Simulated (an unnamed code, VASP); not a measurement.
**Two plane-wave programs on Si**

```
Si
1.0
    -3.03742    3.03742    3.28369
     3.03742   -3.03742    3.28369
     3.03742    3.03742   -3.28369
Si
8
Direct
  0.20448 0.20448 0.20448
  0.50000 0.00000 0.29552
  0.29552 0.50000 0.00000
  0.00000 0.29552 0.50000
  0.79552 0.79552 0.79552
  0.50000 0.00000 0.70448
  0.70448 0.50000 0.00000
  0.00000 0.70448 0.50000
```

Change from the starting cell: strain -0.0750 x Voigt [1, 1, 0, 0, 0, 0], atoms carried along.

Alike in both runs: task single point; functional LDA; k mesh 8 × 8 × 8; occupations gaussian, width 0.15 eV; no spin polarisation.

|  | VASP | unnamed code |
| --- | --- | --- |
| version | VASP 6.6.1 | unnamed code |
| potentials or method | VASP PAW LDA potentials, release 64 (Si) | scalar-relativistic, plane waves, PAW |
| plane-wave cutoff (eV) | 520 | 420 |
| valence electrons in the cell | 32 | 32 |

|  | VASP | unnamed code | unnamed code less VASP |
| --- | --- | --- | --- |
| gap on the k mesh at the Fermi level (eV) | none | none | - |
| pressure (GPa) | 22.9 | 22.8 | -0.13 |
| traceless stress, the component that is largest in VASP (GPa) | -10.02 | -10.00 | +0.021 |
| rms of the force components (eV/Å) | 0.765 | 0.759 | -0.0058 |

LDA's correlation is that of Perdew and Zunger in VASP and of Perdew and Wang (1992) in the unnamed code. Atom by atom the forces differ by 0.006 eV/Å (rms over components). A gap of «none» marks a metal or a gap that the smearing closes.

Time and hardware:

|  | VASP | unnamed code |
| --- | --- | --- |
| wall time | not given | 10 s |
| run on | 1 core | 2 threads |
| processor | Intel Xeon Platinum 8488C (Sapphire Rapids) | AMD EPYC 7R43 (Zen 3) |
| launch command | `mpirun -np 1 vasp_std > vasp.out` | `dft run input.yaml --threads 2 --pin off --max-ram 5120MiB --backend cpu --events-out ev --progress --plain --runs-dir out` |

Each time is that of a single run on a host shared with other jobs, which can slow it. A time includes anything else that the run computed. The unnamed code was a development build. These times show the scale of the cost.
